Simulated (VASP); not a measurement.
# Sr (Fm-3m) in VASP: further runs, part 2 of 2

VASP 6.6.1. The steps go on from the part before.

## Step 4: Relaxation of cell and atoms, PBE

This run uses another cell than the first one, of 53.69 Å³/atom.

Contents of INCAR:

```
SYSTEM = Sr
PREC = Accurate
ENCUT = 600
EDIFF = 1E-7
ISMEAR = 0
SIGMA = 0.1
LREAL = .False.
LASPH = .True.
NELM = 60
ALGO = Fast
ISIF = 3
LWAVE = .False.
LCHARG = .False.
GGA = PE
IBRION = 2
NSW = 80
EDIFFG = -0.01
```

Contents of KPOINTS:

```
regular mesh
0
Gamma
  12 12 12
  0 0 0
```

Contents of POSCAR:

```
Sr
1.0
    0.0000000000      2.9942053360      2.9942053360
    2.9942053360      0.0000000000      2.9942053360
    2.9942053360      2.9942053360      0.0000000000
Sr
1
Direct
    0.0000000000      0.0000000000      0.0000000000
```

Potentials or basis: VASP PAW PBE potentials, release 64 (Sr_sv).

Run with:

```bash
cat potpaw_PBE.64/Sr_sv/POTCAR > POTCAR
mpirun -np 1 vasp_std > vasp.out
```

OUTCAR:

```text
SYSTEM = Sr
   PREC = Accurate
   ENCUT = 600
   EDIFF = 1E-7
   ISMEAR = 0
   LREAL = .False.
   LASPH = .True.
   NELM = 60
   ISIF = 3
   GGA = PE
   IBRION = 2
   NSW = 80
   EDIFFG = -0.01

 ion  position               nearest neighbor table
   1  0.000  0.000  0.000-

  LATTYP: Found a face centered cubic cell.
 ALAT       =     5.9884106720

  Lattice vectors:

 A1 = (   0.0000000000,   2.9942053360,   2.9942053360)
 A2 = (   2.9942053360,   0.0000000000,   2.9942053360)
 A3 = (   2.9942053360,   2.9942053360,   0.0000000000)

Analysis of symmetry for initial positions (statically):
=====================================================================
 Subroutine PRICEL returns:
 Original cell was already a primitive cell.

 Routine SETGRP: Setting up the symmetry group for a
 face centered cubic supercell.

 Subroutine GETGRP returns: Found 48 space group operations
 (whereof 48 operations were pure point group operations)
 out of a pool of 48 trial point group operations.

The static configuration has the point symmetry O_h .

Analysis of symmetry for dynamics (positions and initial velocities):
=====================================================================
 Subroutine PRICEL returns:
 Original cell was already a primitive cell.

 Routine SETGRP: Setting up the symmetry group for a
 face centered cubic supercell.

 Subroutine GETGRP returns: Found 48 space group operations
 (whereof 48 operations were pure point group operations)
 out of a pool of 48 trial point group operations.

The dynamic configuration has the point symmetry O_h .

 Subroutine INISYM returns: Found 48 space group operations
 (whereof 48 operations are pure point group operations),
 and found     1 'primitive' translations

----------------------------------------------------------------------------------------

                                     Primitive cell

  volume of cell :      53.6877

  direct lattice vectors                    reciprocal lattice vectors
     0.000000000  2.994205336  2.994205336    -0.166989215  0.166989215  0.166989215
     2.994205336  0.000000000  2.994205336     0.166989215 -0.166989215  0.166989215
     2.994205336  2.994205336  0.000000000     0.166989215  0.166989215 -0.166989215

  length of vectors
     4.234445795  4.234445795  4.234445795     0.289233806  0.289233806  0.289233806

  position of ions in fractional coordinates (direct lattice)
     0.000000000  0.000000000  0.000000000

  ion indices of the primitive-cell ions
   primitive index   ion index
                 1           1

----------------------------------------------------------------------------------------

 KPOINTS: regular mesh

Automatic generation of k-mesh.
 Grid dimensions read from file:
 generate k-points for:   12   12   12

 Generating k-lattice:

  Cartesian coordinates                     Fractional coordinates (reciprocal lattice)
    -0.013915768  0.013915768  0.013915768     0.083333333  0.000000000  0.000000000
     0.013915768 -0.013915768  0.013915768     0.000000000  0.083333333  0.000000000
     0.013915768  0.013915768 -0.013915768     0.000000000  0.000000000  0.083333333
[... 46 lines left out ...]
   NGXF,Y,Z  is equivalent  to a cutoff of  28.27, 28.27, 28.27 a.u.
 SYSTEM =  Sr
   PREC   = accura    normal or accurate (medium, high low for compatibility)
   ISTART =      0    job   : 0-new  1-cont  2-samecut
   ICHARG =      2    charge: 1-file 2-atom 10-const
   ISPIN  =      1    spin polarized calculation?
   LNONCOLLINEAR =      F non collinear calculations
   LSORBIT =      F    spin-orbit coupling
   LASPH  =      T    aspherical Exc in radial PAW
   ENCUT  =  600.0 eV  44.10 Ry    6.64 a.u.   8.46  8.46  8.46*2*pi/ulx,y,z
   NELM   =     60;   NELMIN=  2; NELMDL= -5     # of ELM steps
   EDIFF  = 0.1E-06   stopping-criterion for ELM
   LREAL  =      F    real-space projection
   EDIFFG = -.1E-01   stopping-criterion for IOM
   NSW    =     80    number of steps for IOM
   IBRION =      2    ionic relax: 0-MD 1-quasi-New 2-CG
   NFREE  =      1    steps in history (QN), initial steepest desc. (CG)
   ISIF   =      3    stress and relaxation
   ISYM   =      2    0-nonsym 1-usesym 2-fastsym
   POTIM  = 0.5000    time-step for ionic-motion
   TEBEG  =    0.0;   TEEND  =   0.0 temperature during run
   PSTRESS=    0.0 pullay stress
   NELECT =      10.0000    total number of electrons
   NUPDOWN=      -1.0000    fix difference up-down
   EMIN   =  10.00;   EMAX   =-10.00  energy-range for DOS
   EFERMI =   0.00;   METHOD = LEGACY
   ISMEAR =     0;   SIGMA  =   0.10  broadening in eV -4-tet -1-fermi 0-gaus
   EFERMI_NEDOS =   21; number of points for ismear=-14 and -15
   IALGO  =     68    algorithm
   IMIX   =      4    mixing-type and parameters
     AMIX     =   0.40;   BMIX     =  1.00
     AMIX_MAG =   1.60;   BMIX_MAG =  1.00
  volume/ion in A,a.u.               =      53.69       362.30
  Fermi-wavevector in a.u.,A,eV,Ry     =   0.934939  1.766778 11.893000  0.874111
  Thomas-Fermi vector in A             =   2.061795
   LORBIT       =      0    0 simple, 1 ext, 2 COOP (PROOUT), +10 PAW based schemes
   GGA     = PE    functional components
   LHFCALC =     F    Hartree Fock is set to
   AEXX    =    0.0000 exact exchange contribution
   IVDW    =     0    specifies the selected vdW correction
   LEPSILON=     F    determine dielectric tensor
   LRPA    =     F    only Hartree local field effects (RPA)
 conjugate gradient relaxation of ions
 non-spin polarized calculation
 RMM-DIIS sequential band-by-band and
 Gauss-broadening in eV      SIGMA  =   0.10
  energy-cutoff  :      600.00
  volume of cell :       53.69
 maximum number of plane-waves:      1820
 NGX is ok and might be reduce to    36
   NGX = 17   NGY = 17   NGZ = 17

--------------------------------------- Ionic step        1  -------------------------------------------

 number of electron      10.0000000 magnetization

 Free energy of the ion-electron system (eV)
  ---------------------------------------------------
  ext. energy  EPLUGINS =         0.00000000
  ---------------------------------------------------
  free energy    TOTEN  =        -1.63926606 eV

  energy without entropy =       -1.63237998  energy(sigma->0) =       -1.63582302

------------------------ aborting loop because EDIFF is reached ----------------------------------------

  FORCE on cell =-STRESS in cart. coord.  units (eV):
  Direction    XX          YY          ZZ          XY          YZ          ZX
  --------------------------------------------------------------------------------------
  -------------------------------------------------------------------------------------
  Total        0.0807248      0.0807248      0.0807248     -0.0000000      0.0000000     -0.0000000
  in kB        2.4090322      2.4090322      2.4090322     -0.0000000      0.0000000     -0.0000000
  external PRESSURE =       2.4090322 kB  Pullay stress =       0.0000000 kB
[... 57 lines left out ...]
--------------------------------------- Ionic step        3  -------------------------------------------

 number of electron      10.0000000 magnetization

 Free energy of the ion-electron system (eV)
  ---------------------------------------------------
  ext. energy  EPLUGINS =         0.00000000
  ---------------------------------------------------
  free energy    TOTEN  =        -1.64007846 eV

  energy without entropy =       -1.63263015  energy(sigma->0) =       -1.63635431

 E-fermi :   1.5983     XC(G=0):  -7.3629

 val. band max:        1.5902438642   @ k =  -0.3333   0.3333   0.1667
 cond. band min:       1.6074601916   @ k =  -0.4167   0.2500   0.0000
 fundamental gap:      0.0172163273
 Fermi energy:         1.5982725698

 k-point     1 :       0.0000    0.0000    0.0000
  band No.  band energies     occupation
      1     -35.0108      2.00000
      2     -16.8980      2.00000
      3     -16.8980      2.00000
      4     -16.8980      2.00000
      5      -2.0529      2.00000
      6       3.9475      0.00000
      7       3.9475      0.00000
      8       3.9475      0.00000
      9       5.4202      0.00000
[... 265 lines left out ...]
 k-point    24 :      -0.4167    0.1667    0.0000
  band No.  band energies     occupation
      1     -34.9952      2.00000
      2     -17.0780      2.00000
      3     -16.9611      2.00000
      4     -16.9326      2.00000
      5       0.8306      2.00000
      6       1.6908      0.19050
      7       3.1939      0.00000
      8       4.1126      0.00000
      9       6.1639      0.00000

 [... further k-points ...]

------------------------ aborting loop because EDIFF is reached ----------------------------------------

  FORCE on cell =-STRESS in cart. coord.  units (eV):
  Direction    XX          YY          ZZ          XY          YZ          ZX
  --------------------------------------------------------------------------------------
  -------------------------------------------------------------------------------------
  Total        0.0023901      0.0023901      0.0023901     -0.0000000      0.0000000      0.0000000
  in kB        0.0699381      0.0699381      0.0699381     -0.0000000      0.0000000      0.0000000
  external PRESSURE =       0.0699381 kB  Pullay stress =       0.0000000 kB
[... 16 lines left out ...]
  FREE ENERGIE OF THE ION-ELECTRON SYSTEM (eV)
  ---------------------------------------------------
  free  energy   TOTEN  =        -1.6400784616 eV

  energy  without entropy=       -1.6326301549  energy(sigma->0) =       -1.63635431

 reached required accuracy - stopping structural energy minimisation
```

OSZICAR:

```text
N       E                     dE             d eps       ncg     rms          rms(c)
DAV:   1     0.412955139652E+02    0.41296E+02   -0.53770E+03  1296   0.108E+03
DAV:   2     0.284097447303E+00   -0.41011E+02   -0.40614E+02  1387   0.174E+02
DAV:   3    -0.157890738392E+01   -0.18630E+01   -0.18551E+01  1969   0.311E+01
[... 44 lines left out ...]
RMM:  11    -0.164007706131E+01   -0.44272E-06   -0.20667E-06  1444   0.123E-02    0.357E-02
RMM:  12    -0.164007750931E+01   -0.44800E-06   -0.94936E-07  1488   0.108E-02    0.222E-02
RMM:  13    -0.164007796619E+01   -0.45688E-06   -0.14672E-06  1544   0.128E-02    0.740E-03
RMM:  14    -0.164007845856E+01   -0.49236E-06   -0.88400E-07  1508   0.746E-03    0.122E-04
RMM:  15    -0.164007846162E+01   -0.30669E-08   -0.13237E-07  1052   0.269E-03
   3 F= -.16400785E+01 E0= -.16363543E+01  d E =-.812398E-03
```

It took 96 s on 1 thread of AMD EPYC 9R45 (Zen 5), shared host; peak memory 0.2 GiB.

What came out:

```yaml
Free_energy: -1.6401 eV
Relaxed_volume: 54.75 Å³/atom
Relaxed_cell: a = 4.262 Å, b = 4.262 Å, c = 4.262 Å, α = 60.00°, β = 60.00°, γ = 60.00°
Space_group_after_relaxing_to_0.1_Å: Fm-3m (No. 225)
Energy_gained_by_relaxing: 0.8 meV/atom
Ionic_steps: 3
Pressure_after_relaxing: 0.0 GPa
Band_gap_on_the_k_mesh: zero (bands 5 and 6 overlap by 0.05 eV)
```

Step by step:
```csv
step,energy change (eV),largest force (eV/Å),pressure (GPa),volume (Å³)
1,0.0000,0.0000,0.24,53.69
2,-0.0007,0.0000,0.10,54.32
3,-0.0008,0.0000,0.01,54.75
```

Final structure:
```yaml
crystal:
  lattice:
    - [0.00000, 3.01390, 3.01390]
    - [3.01390, 0.00000, 3.01390]
    - [3.01390, 3.01390, 0.00000]
  atoms:
    - { symbol: Sr, position: [0.00000, 0.00000, 0.00000] }
```

## Step 5: Overview

| task | cell | k mesh | cutoff (eV) | gap on the mesh (eV) | pressure (GPa) | relaxed volume (Å³/atom) |
| --- | --- | --- | --- | --- | --- | --- |
| relaxation of cell and atoms | relaxed from a = 3.362 Å, angles 60.0°, 1 atom | 8 × 8 × 8 | 600 | none | 0.1 | 54.11 |
| single point | a = 4.261 Å, angles 60.0°, 1 atom | 12 × 12 × 12 | 520 | none | 0.0 | - |
| relaxation of cell and atoms | relaxed from a = 4.234 Å, angles 60.0°, 1 atom | 12 × 12 × 12 | 600 | none | 0.0 | 54.75 |

Alike in all rows: level PBE; potentials or basis VASP PAW PBE potentials, release 64 (Sr_sv); no spin polarisation; smearing gaussian 0.1 eV.

Caveats: the volume moved by over 15 % at a fixed basis, so the end points are rough (at least some runs).

Total energies depend on the potentials used, so only differences within one code and one set of settings carry meaning.

The gap in the log of VASP goes by the Fermi energy; the results here count the filled bands.